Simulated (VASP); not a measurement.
# TePb (Fm-3m) in VASP: notebook

The runs below take TePb through elastic constants, with r2SCAN.

All numbers are computed with VASP 6.6.1; they aren't measurements. Logs are shortened: lines on timing, memory, paths and dates and some standing lists are left out, and cuts for length are marked.

### Step 1. The cell of the first run

It takes space group Fm-3m (No. 225, cubic). The conventional cell has a = 6.269 Å, b = 6.269 Å, c = 6.269 Å, α = 90.00°, β = 90.00°, γ = 90.00°. Within 4.1 Å of Te (site symmetry m-3m) lie 6 Pb at 3.13 Å. Pb (site symmetry m-3m) has 6 Te at 3.13 Å within 4.1 Å.

### Step 2. Elastic constants, r2SCAN

INCAR reads:

```
SYSTEM = TePb
  ALGO = Normal
  EDIFF = 1E-8
  ENCUT = 600
  IBRION = 6
  ISIF = 3
  ISMEAR = 0
  LASPH = .True.
  LCHARG = .False.
  LMIXTAU = .True.
  LREAL = .False.
  LWAVE = .False.
  METAGGA = R2SCAN
  NBANDS = 17
  NELM = 100
  NFREE = 2
  NSW = 1
  POTIM = 0.015
  PREC = Accurate
  SIGMA = 0.01
```

KPOINTS reads:

```
k-points
0
Gamma
  6 6 6
  0 0 0
```

POSCAR reads:

```
TePb
1.0
    0.0000000000      3.1347457317      3.1347457317
    3.1347457317      0.0000000000      3.1347457317
    3.1347457317      3.1347457317      0.0000000000
Te Pb
1 1
Direct
    0.5000000000      0.5000000000      0.5000000000
    0.0000000000      0.0000000000      0.0000000000
```

Potentials or basis: VASP PAW PBE potentials, release 64 (Te, Pb_d).

Run with:

```bash
$ cat potpaw_PBE.64/Te/POTCAR potpaw_PBE.64/Pb_d/POTCAR > POTCAR
$ mpirun -np 1 vasp_std > vasp.out
```

OUTCAR:

```text
SYSTEM = TePb
   EDIFF = 1E-8
   ENCUT = 600
   IBRION = 6
   ISIF = 3
   ISMEAR = 0
   LASPH = .True.
   LREAL = .False.
   METAGGA = R2SCAN
   NELM = 100
   NFREE = 2
   NSW = 1
   POTIM = 0.015
   PREC = Accurate

 ion  position               nearest neighbor table
   1  0.500  0.500  0.500-   2 3.13   2 3.13   2 3.13   2 3.13   2 3.13   2 3.13
   2  0.000  0.000  0.000-   1 3.13   1 3.13   1 3.13   1 3.13   1 3.13   1 3.13

  LATTYP: Found a face centered cubic cell.
 ALAT       =     6.2694914634

  Lattice vectors:

 A1 = (   0.0000000000,   3.1347457317,   3.1347457317)
 A2 = (   3.1347457317,   0.0000000000,   3.1347457317)
 A3 = (   3.1347457317,   3.1347457317,   0.0000000000)

Analysis of symmetry for initial positions (statically):
=====================================================================
 Subroutine PRICEL returns:
 Original cell was already a primitive cell.

 Routine SETGRP: Setting up the symmetry group for a
 face centered cubic supercell.

 Subroutine GETGRP returns: Found 48 space group operations
 (whereof 48 operations were pure point group operations)
 out of a pool of 48 trial point group operations.

The static configuration has the point symmetry O_h .

Analysis of symmetry for dynamics (positions and initial velocities):
=====================================================================
 Subroutine PRICEL returns:
 Original cell was already a primitive cell.

 Routine SETGRP: Setting up the symmetry group for a
 face centered cubic supercell.

 Subroutine GETGRP returns: Found 48 space group operations
 (whereof 48 operations were pure point group operations)
 out of a pool of 48 trial point group operations.

The dynamic configuration has the point symmetry O_h .

 Subroutine INISYM returns: Found 48 space group operations
 (whereof 48 operations are pure point group operations),
 and found     1 'primitive' translations

----------------------------------------------------------------------------------------

                                     Primitive cell

  volume of cell :      61.6080

  direct lattice vectors                    reciprocal lattice vectors
     0.000000000  3.134745732  3.134745732    -0.159502570  0.159502570  0.159502570
     3.134745732  0.000000000  3.134745732     0.159502570 -0.159502570  0.159502570
     3.134745732  3.134745732  0.000000000     0.159502570  0.159502570 -0.159502570

  length of vectors
     4.433199928  4.433199928  4.433199928     0.276266555  0.276266555  0.276266555

  position of ions in fractional coordinates (direct lattice)
     0.500000000  0.500000000  0.500000000
     0.000000000  0.000000000  0.000000000

  ion indices of the primitive-cell ions
   primitive index   ion index
                 1           1
                 2           2

----------------------------------------------------------------------------------------

 KPOINTS: k-points

Automatic generation of k-mesh.
 Grid dimensions read from file:
[... 96 lines left out ...]

 number of electron      19.9999999 magnetization

 Free energy of the ion-electron system (eV)
  ---------------------------------------------------
  ext. energy  EPLUGINS =         0.00000000
  ---------------------------------------------------
  free energy    TOTEN  =       -82.54592783 eV

  energy without entropy =      -82.54592783  energy(sigma->0) =      -82.54592783

------------------------ aborting loop because EDIFF is reached ----------------------------------------

  FORCE on cell =-STRESS in cart. coord.  units (eV):
  Direction    XX          YY          ZZ          XY          YZ          ZX
  --------------------------------------------------------------------------------------
  -------------------------------------------------------------------------------------
  Total        2.6998260      2.6998260      2.6998260     -0.0000000     -0.0000000      0.0000000
  in kB       70.2116862     70.2116862     70.2116862     -0.0000000     -0.0000000      0.0000000
  external PRESSURE =      70.2116862 kB  Pullay stress =       0.0000000 kB
[... 89 lines left out ...]
  FREE ENERGIE OF THE ION-ELECTRON SYSTEM (eV)
  ---------------------------------------------------
  free  energy   TOTEN  =       -82.4965236468 eV

  energy  without entropy=      -82.4965236468  energy(sigma->0) =      -82.49652365

[... ionic steps 4 to 14 ...]

--------------------------------------- Ionic step       15  -------------------------------------------

 number of electron      19.9999999 magnetization

------------------------ aborting loop because EDIFF is reached ----------------------------------------
[... 67 lines left out ...]
--------------------------------------- Ionic step       17  -------------------------------------------

 number of electron      20.0000000 magnetization

 Free energy of the ion-electron system (eV)
  ---------------------------------------------------
  ext. energy  EPLUGINS =         0.00000000
  ---------------------------------------------------
  free energy    TOTEN  =       -82.54577990 eV

  energy without entropy =      -82.54577990  energy(sigma->0) =      -82.54577990

 E-fermi :   6.8719     XC(G=0): -10.2629

 val. band max:        6.8258200963   @ k =   0.5000   0.0000   0.0000
 cond. band min:       7.6123306568   @ k =   0.5000   0.0000   0.0000
 fundamental gap:      0.7865105605
 Fermi energy:         6.8719316368

 k-point     1 :       0.0000    0.0000    0.0000
  band No.  band energies     occupation
      1     -10.7971      2.00000
      2     -10.7971      2.00000
      3     -10.7753      2.00000
      4     -10.7753      2.00000
      5     -10.7753      2.00000
      6      -6.5974      2.00000
[... 457 lines left out ...]
      4     -10.7543      2.00000
      5     -10.7461      2.00000
      6      -4.4008      2.00000
[... 9 lines left out ...]
     16      15.5001      0.00000
     17      17.9020      0.00000

 [... further k-points ...]

------------------------ aborting loop because EDIFF is reached ----------------------------------------

  FORCE on cell =-STRESS in cart. coord.  units (eV):
  Direction    XX          YY          ZZ          XY          YZ          ZX
  --------------------------------------------------------------------------------------
  -------------------------------------------------------------------------------------
  Total        2.7043973      2.6997390      2.6997390     -0.0000000      0.0000000      0.0000000
  in kB       70.3305680     70.2094224     70.2094224     -0.0000000      0.0000000      0.0000000
  external PRESSURE =      70.2498043 kB  Pullay stress =       0.0000000 kB
[... 17 lines left out ...]
  FREE ENERGIE OF THE ION-ELECTRON SYSTEM (eV)
  ---------------------------------------------------
  free  energy   TOTEN  =       -82.5457799046 eV

  energy  without entropy=      -82.5457799046  energy(sigma->0) =      -82.54577990

 INTERNAL STRAIN TENSORS FROM STRAINED CELLS
 ============================================

 INTERNAL STRAIN TENSOR FOR ION    1 for displacements in x,y,z  (eV/Angst):
          X           Y           Z          XY          YZ          ZX
  --------------------------------------------------------------------------------
  x     0.00000     0.00000     0.00000    -0.00000     0.00000     0.00000
  y     0.00000    -0.00000    -0.00000    -0.00000     0.00000     0.00000
  z    -0.00000    -0.00000     0.00000    -0.00000    -0.00000     0.00000

 INTERNAL STRAIN TENSORS FROM DISPLACED ATOMS
 ============================================

 INTERNAL STRAIN TENSOR FOR ION    1 for displacements in x,y,z  (eV/Angst):
          X           Y           Z          XY          YZ          ZX
  --------------------------------------------------------------------------------
  x     0.00000     0.00000     0.00000     0.00000     0.00000     0.00000
  y     0.00000     0.00000     0.00000     0.00000     0.00000     0.00000
  z     0.00000     0.00000     0.00000     0.00000     0.00000     0.00000

 INTERNAL STRAIN TENSOR FOR ION    2 for displacements in x,y,z  (eV/Angst):
          X           Y           Z          XY          YZ          ZX
  --------------------------------------------------------------------------------
  x     0.00000     0.00000     0.00000     0.00000     0.00000     0.00000
  y     0.00000     0.00000     0.00000     0.00000     0.00000     0.00000
  z     0.00000     0.00000     0.00000     0.00000     0.00000     0.00000

 Eigenvectors and eigenvalues of the dynamical matrix
 ----------------------------------------------------

   1 f  =    2.027411 THz    12.738599 2PiTHz   67.627154 cm-1     8.384695 meV
             X         Y         Z           dx          dy          dz
      3.134746  3.134746  3.134746    -0.000000    0.786723   -0.000000
      0.000000  0.000000  0.000000    -0.000000   -0.617307    0.000000
[... 21 lines left out ...]
   6 f/i=    0.000116 THz     0.000730 2PiTHz    0.003874 cm-1     0.000480 meV
             X         Y         Z           dx          dy          dz
      3.134746  3.134746  3.134746     0.291347    0.164895   -0.518647
      0.000000  0.000000  0.000000     0.371305    0.210150   -0.660986

--------------------------------------------------------------------------------------------------------

 ELASTIC MODULI CONTR FROM IONIC RELAXATION (kBar)
 Direction    XX          YY          ZZ          XY          YZ          ZX
 --------------------------------------------------------------------------------
 XX           0.0000      0.0000      0.0000      0.0000      0.0000      0.0000
 YY           0.0000      0.0000      0.0000      0.0000      0.0000      0.0000
 ZZ           0.0000      0.0000      0.0000      0.0000      0.0000      0.0000
 XY           0.0000      0.0000      0.0000      0.0000      0.0000      0.0000
 YZ           0.0000      0.0000      0.0000      0.0000      0.0000      0.0000
 ZX           0.0000      0.0000      0.0000      0.0000      0.0000      0.0000
 --------------------------------------------------------------------------------

 TOTAL ELASTIC MODULI (kBar)
 Direction    XX          YY          ZZ          XY          YZ          ZX
 --------------------------------------------------------------------------------
 XX        1883.2323     38.5000     38.5000      0.0000      0.0000      0.0000
 YY          38.5000   1883.2323     38.5000      0.0000      0.0000      0.0000
 ZZ          38.5000     38.5000   1883.2323     -0.0000     -0.0000     -0.0000
 XY           0.0000      0.0000     -0.0000    147.7781     -0.0000     -0.0000
 YZ           0.0000      0.0000     -0.0000     -0.0000    147.7781     -0.0000
 ZX           0.0000      0.0000     -0.0000     -0.0000     -0.0000    147.7781
 --------------------------------------------------------------------------------
```

It took 1.6 h on 1 thread of Oxide Virtual Turin-like, shared host; peak memory 0.32 GiB.

What came out:

```
Elastic constants C11, C12, C44                         : 195, 11, 15 GPa
Voigt bulk modulus                                      : 72 GPa
Highest phonon frequency at Γ, LO-TO splitting left out : 68 cm⁻¹
```

Phonon frequencies in cm⁻¹ (negative: imaginary):
| q point | frequencies |
| --- | --- |
| (0.000, 0.000, 0.000) | 0 0 0 68 68 68 |

Elastic tensor in Voigt notation (GPa, in the Cartesian axes of the cell as first typed):
```
195  11  11   0   0   0
 11 195  11   0   0   0
 11  11 195   0   0   0
  0   0   0  15   0   0
  0   0   0   0  15   0
  0   0   0   0   0  15
```

Clamped-ion elastic tensor (GPa):
```
195  11  11   0   0   0
 11 195  11   0   0   0
 11  11 195   0   0   0
  0   0   0  15   0   0
  0   0   0   0  15   0
  0   0   0   0   0  15
```

Pressure term: the cell is under a pressure of 7.0 GPa, the mean of the first three numbers on the first "in kB" line of OUTCAR. With IBRION = 6, VASP's tables follow a convention in which the nine constants of the upper-left block (C11, C12, …, C33) lack the cell's pressure, while stability, moduli and sound speeds follow from the slopes of stress against strain, which include it. So 7.0 GPa was added to those nine, and the others, such as C44, are unchanged. That makes C11 195 GPa in place of 188, and the Voigt bulk modulus 72 GPa in place of 65. The table in the OUTCAR excerpt is as VASP printed it.

Caveat: the cell is under stress, which shifts elastic constants; the PAW data sets were made with another functional, which shifts forces and pressure a little; spin-orbit coupling is left out, which moves the levels of the heavy elements.

### Step 3. Elastic constants, r2SCAN

This run uses another cell than the first one, of 32.25 Å³/atom.

INCAR reads:

```
SYSTEM = TePb
PREC = Accurate
ENCUT = 600
EDIFF = 1E-8
ISMEAR = 0
SIGMA = 0.01
LREAL = .FALSE.
LASPH = .TRUE.
NELM = 60
ALGO = Normal
ISIF = 3
LWAVE = .FALSE.
LCHARG = .FALSE.
METAGGA = R2SCAN
LMIXTAU = .TRUE.
IBRION = 6
NFREE = 2
POTIM = 0.015
NSW = 1
```

KPOINTS reads:

```
regular mesh
0
G
  6 6 6
  0 0 0
```

POSCAR reads:

```
TePb
1.0
    0.0000000000      3.1831548291      3.1831548291
    3.1831548291      0.0000000000      3.1831548291
    3.1831548291      3.1831548291      0.0000000000
Te Pb
1 1
Direct
    0.5000000000      0.5000000000      0.5000000000
    0.0000000000      0.0000000000      0.0000000000
```

Potentials or basis: VASP PAW PBE potentials, release 64 (Te, Pb_d).

Run with:

```bash
$ cat potpaw_PBE.64/Te/POTCAR potpaw_PBE.64/Pb_d/POTCAR > POTCAR
$ mpirun -np 1 vasp_std > vasp.out
```

Wall time 1.7 h (1 thread of Oxide Virtual Turin-like, shared host); peak memory 0.29 GiB.

It converged, with:

```yaml
Elastic_constants_C11_C12_C44: 162, 9, 15 GPa
Voigt_bulk_modulus: 60 GPa
Highest_phonon_frequency_at_Γ_LO-TO_splitting_left_out: 52 cm⁻¹
```

Phonon frequencies in cm⁻¹ (negative: imaginary):
| q point | frequencies |
| --- | --- |
| (0.000, 0.000, 0.000) | 0 0 0 52 52 52 |

Elastic tensor in Voigt notation (GPa, in the Cartesian axes of the cell as first typed):
```
162   9   9   0   0   0
  9 162   9   0   0   0
  9   9 162   0   0   0
  0   0   0  15   0   0
  0   0   0   0  15   0
  0   0   0   0   0  15
```

Clamped-ion elastic tensor (GPa):
```
162   9   9   0   0   0
  9 162   9   0   0   0
  9   9 162   0   0   0
  0   0   0  15   0   0
  0   0   0   0  15   0
  0   0   0   0   0  15
```

Pressure term: here the cell is under a pressure of 4.0 GPa, so 4.0 GPa was added to the nine constants of the upper-left block (C11, C12, …, C33). That makes C11 162 GPa in place of 158, and the Voigt bulk modulus 60 GPa in place of 56.

Caveat: the cell is under stress, which shifts elastic constants; the PAW data sets were made with another functional, which shifts forces and pressure a little; spin-orbit coupling is left out, which moves the levels of the heavy elements.
